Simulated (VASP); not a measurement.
Wanted: the native input for a VASP 6.6.1 run.

| Item | Value |
| --- | --- |
| Task | single point |
| Functional | PBE |
| Dispersion | D3(BJ) |
| Potentials or basis | VASP PAW PBE potentials, release 64 (P) |
| Cutoff | 400 eV |
| k mesh | 10 × 8 × 1 |
| Occupations | gaussian, width 0.01 eV |
| Spin | no spin polarisation |
| Dipole correction | yes |
| Further INCAR settings | ALGO = Normal; EDIFF = 1e-06; NBANDS = 18; NELMDL = -8 |

The structure of P lies in POSCAR:

```
P
1.0
    3.2961956652      0.0000000000      0.0000000000
    0.0000000000      4.4391253104      0.0000000000
    0.0000000000      0.0000000000     30.3376758692
P
4
Direct
    0.0000000000      0.5825037743      0.4650088302
    0.5000000000      0.9174962257      0.4650088302
    0.5000000000      0.0825037743      0.5349911698
    0.0000000000      0.4174962257      0.5349911698
```

The input as run:

INCAR

```
PREC = Accurate ; ENCUT = 400
EDIFF = 1E-6 ; ISMEAR = 0
SIGMA = 0.01 ; LREAL = F
LASPH = T ; NELM = 120
ALGO = Normal ; ISIF = 2
LWAVE = F ; LCHARG = T
LDIPOL = T ; IDIPOL = 3
DIPOL = 0.5 0.5 0.500 ; GGA = PE
IVDW = 12 ; LELF = T
LVHAR = T ; LVACPOTAV = T
NBANDS = 18 ; GGA_COMPAT = F
NELMDL = -8
```

KPOINTS

```
regular mesh
0
Gamma
  10 8 1
```

Potentials or basis: VASP PAW PBE potentials, release 64 (P).

Run with:

```sh
$ cat potpaw_PBE.64/P/POTCAR > POTCAR
$ mpirun -np 1 vasp_std > vasp.out
```

Results of the run:

| Item | Value |
| --- | --- |
| Largest force | 0.050 eV/Å |
| Band gap on the k mesh | 0.75 eV |
| Dispersion energy per atom | -0.247 eV |

It took 3 min on 1 thread of Intel(R) Xeon(R) Processor (Emerald Rapids), on a shared host, peak memory 0.45 GiB.
